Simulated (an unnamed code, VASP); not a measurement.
# Ti: VASP beside the unnamed code

The input INCAR:

```
SYSTEM = Ti
ALGO = Normal ; EDIFF = 1E-6
ENCUT = 500 ; GGA = PS
GGA_COMPAT = .FALSE. ; ISIF = 2
ISMEAR = 0 ; IVDW = 13
LASPH = .TRUE. ; LCHARG = .FALSE.
LREAL = .FALSE. ; LWAVE = .FALSE.
NBANDS = 19 ; NELM = 120
PREC = Accurate ; SIGMA = 0.1
```

KPOINTS

```
k-points
0
G
  9 9 4
  0 0 0
```

Contents of POSCAR:

```
Ti
1.0
    2.9000000000      0.0000000000      0.0000000000
   -1.4500000000      2.5114737000      0.0000000000
    0.0000000000      0.0000000000      4.6000000000
Ti
2
Direct
    0.3333333000      0.6666667000      0.2500000000
    0.6666667000      0.3333333000      0.7500000000
```

Input for the unnamed code:

```yaml
crystal:
  lattice:
    - [2.9, 0.0, 0.0]
    - [-1.45, 2.5114737, 0.0]
    - [0.0, 0.0, 4.6]
  atoms:
    - { symbol: Ti, position: [0.3333333, 0.6666667, 0.25] }
    - { symbol: Ti, position: [0.6666667, 0.3333333, 0.75] }
basis:
  ecutwfc: 420
kpoints:
  mp_grid: { grid: [9, 9, 4] }
hamiltonian:
  xc: pbesol
  dispersion: d4
  pseudopotentials: { kind: paw, paw: { folder: soft_1 } }
scf:
  occupations: { method: gaussian, width: 0.1 }
output:
  forces: true
  stress: true
  eigenvalues: true
```

Alike in both runs: task single point; functional PBEsol; dispersion D4; k mesh 9 × 9 × 4; occupations gaussian, width 0.1 eV; no spin polarisation.

|  | VASP | unnamed code |
| --- | --- | --- |
| version | VASP 6.6.1 | unnamed code |
| potentials or method | VASP PAW PBE potentials, release 64 (Ti_sv) | scalar-relativistic, plane waves, PAW |
| plane-wave cutoff (eV) | 500 | 420 |
| valence electrons in the cell | 24 | 24 |

VASP gave:

| Property | Result |
| --- | --- |
| gap on the k mesh at the Fermi level (eV) | none |
| pressure (GPa) | -1.7 |
| traceless stress, the component that is largest in VASP (GPa) | -0.80 |

Problem. Which values does the unnamed code return?

Solution. gap on the k mesh at the Fermi level (eV): none; pressure (GPa): -1.5; traceless stress, the component that is largest in VASP (GPa): -0.81.

VASP's potentials were made for PBE, not for PBEsol, and the unnamed code warns of the same on its side. A gap of «none» marks a metal or a gap that the smearing closes.

Run times:

|  | VASP | unnamed code |
| --- | --- | --- |
| wall time | not given | 5.3 s |
| run on | 1 core | 8 threads |
| processor | Intel Xeon 8259CL | Intel Xeon Platinum 8259CL (Skylake/Cascade Lake) |
| launch command | `mpirun -np 1 vasp_std > vasp.out` | `dft run input.yaml --threads 8 --pin off --max-ram 24576MiB --backend cpu --events-out ev --progress --plain --runs-dir out` |

Each time is that of a single run on a host shared with other jobs, which can slow it. A time includes anything else that the run computed. The unnamed code was a development build.
